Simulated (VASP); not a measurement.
Write the native input for VASP 6.6.1 that does the following.

```yaml
Task: single point
Functional: r2SCAN
Potentials_or_basis: VASP PAW PBE potentials, release 64 (Mo_sv, Si)
Cutoff: 520 eV
k_mesh: 12 × 12 × 12
Occupations: fermi-dirac, width 0.05 eV
Spin: no spin polarisation
Dipole_correction: no
Further_INCAR_settings: ALGO = Normal; EDIFF = 1e-06; NBANDS = 18
```

Si2Mo:

```
Mo Si
1.0
    -1.60093    1.60093    3.90932
     1.60093   -1.60093    3.90932
     1.60093    1.60093   -3.90932
Mo Si
1 2
Direct
  0.00000 0.00000 0.00000
  0.66466 0.66466 0.00000
  0.33534 0.33534 0.00000
```

The input as run:

POSCAR

```
Si2Mo
1.0
   -1.6009276521      1.6009276521      3.9093167989
    1.6009276521     -1.6009276521      3.9093167989
    1.6009276521      1.6009276521     -3.9093167989
Mo Si
1 2
Direct
    0.0000000000      0.0000000000      0.0000000000
    0.6646637525      0.6646637525      0.0000000000
    0.3353362475      0.3353362475      0.0000000000
```

INCAR.step1

```
SYSTEM = Si2Mo
PREC     = Accurate       ! precision mode
ENCUT    = 520            ! plane-wave cutoff, eV
ISMEAR   = -1             ! smearing method
SIGMA    = 0.05           ! smearing width, eV
LREAL    = .FALSE.        ! projectors in reciprocal space
LASPH    = .TRUE.         ! aspherical terms in the spheres
NELM     = 80             ! most SCF steps
NBANDS   = 18             ! bands
GGA      = PE             ! functional
ALGO     = Normal         ! electronic algorithm
EDIFF    = 1E-4           ! SCF threshold, eV
LWAVE    = .TRUE.         ! write WAVECAR
LCHARG   = .FALSE.        ! write CHGCAR
```

INCAR.step2

```
SYSTEM = Si2Mo
PREC     = Accurate       ! precision mode
ENCUT    = 520            ! plane-wave cutoff, eV
EDIFF    = 1E-6           ! SCF threshold, eV
ISMEAR   = -1             ! smearing method
SIGMA    = 0.05           ! smearing width, eV
LREAL    = .FALSE.        ! projectors in reciprocal space
LASPH    = .TRUE.         ! aspherical terms in the spheres
NELM     = 80             ! most SCF steps
ALGO     = Normal         ! electronic algorithm
ISIF     = 2              ! what is computed and relaxed
LWAVE    = .FALSE.        ! write WAVECAR
LCHARG   = .TRUE.         ! write CHGCAR
METAGGA  = R2SCAN         ! meta-GGA
LMIXTAU  = .TRUE.       
LELF     = .TRUE.         ! ELF
LVHAR    = .TRUE.       
NBANDS   = 18             ! bands
ISTART   = 1
```

KPOINTS

```
regular mesh
0
G
  12 12 12
  0 0 0
```

Potentials or basis: VASP PAW PBE potentials, release 64 (Mo_sv, Si).

The run is started by

```bash
$ cat potpaw_PBE.64/Mo_sv/POTCAR potpaw_PBE.64/Si/POTCAR > POTCAR
$ cp INCAR.step1 INCAR
$ mpirun -np 1 vasp_std > vasp.out
$ cp INCAR.step2 INCAR
$ mpirun -np 1 vasp_std > vasp.out
```

Results of the run:

```json
{
  "Pressure": "0.4 GPa",
  "Largest force": "0.008 eV/Å",
  "Band gap on the k mesh": "zero (bands 11 and 12 overlap by 1.02 eV)"
}
```

Caveat: the PAW data sets were made with another functional, which shifts forces and pressure a little.

Wall time 5.5 min on 1 thread of Intel(R) Xeon(R) Platinum 8488C (Sapphire Rapids) (shared host), peak memory 0.28 GiB.
